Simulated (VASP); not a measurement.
Here is a VASP 6.6.1 calculation.

Contents of INCAR:

```
  ALGO = Normal
  DIPOL = 0.5 0.5 0.278
  EDIFF = 1E-6
  ENCUT = 400
  GGA = PE
  GGA_COMPAT = F
  IDIPOL = 3
  ISIF = 2
  ISMEAR = 0
  LASPH = T
  LCHARG = F
  LDIPOL = T
  LREAL = F
  LWAVE = F
  NBANDS = 17
  NELM = 120
  NELMDL = -8
  PREC = Accurate
  SIGMA = 0.1
```

KPOINTS

```
k-points
0
Gamma
  6 6 1
```

POSCAR

```
BaSr
1.0
    4.3683082586      0.0000000000      0.0000000000
   -2.1841541293      3.7830659235      0.0000000000
    0.0000000000      0.0000000000     30.6091169087
Ba Sr
1 1
Direct
    0.6666666667      0.3333333333      0.3329244373
    0.3333333333      0.6666666667      0.2224656463
```

Potentials or basis: VASP PAW PBE potentials, release 64 (Ba_sv, Sr_sv).

The run is started by

```sh
$ cat potpaw_PBE.64/Ba_sv/POTCAR potpaw_PBE.64/Sr_sv/POTCAR > POTCAR
$ mpirun -np 1 vasp_std > vasp.out
```

Task: Predict the band gap on the k mesh.

Result: Zero (bands 10 and 11 overlap by 0.05 eV).

Task: Estimate the largest force.

Result: 0.013 eV/Å.

Forces in eV/Å, atoms in the order of the input:
```
Ba   0.000  0.000 -0.013
Sr   0.000  0.000  0.013
```

Caveat: spin-orbit coupling is left out, which moves the levels of the heavy elements.

Run time: the PBE single point behind this (2 atoms in its input) took 87 s on one MPI rank of Intel Xeon (Emerald Rapids). The host was shared with other jobs, which can slow a run.
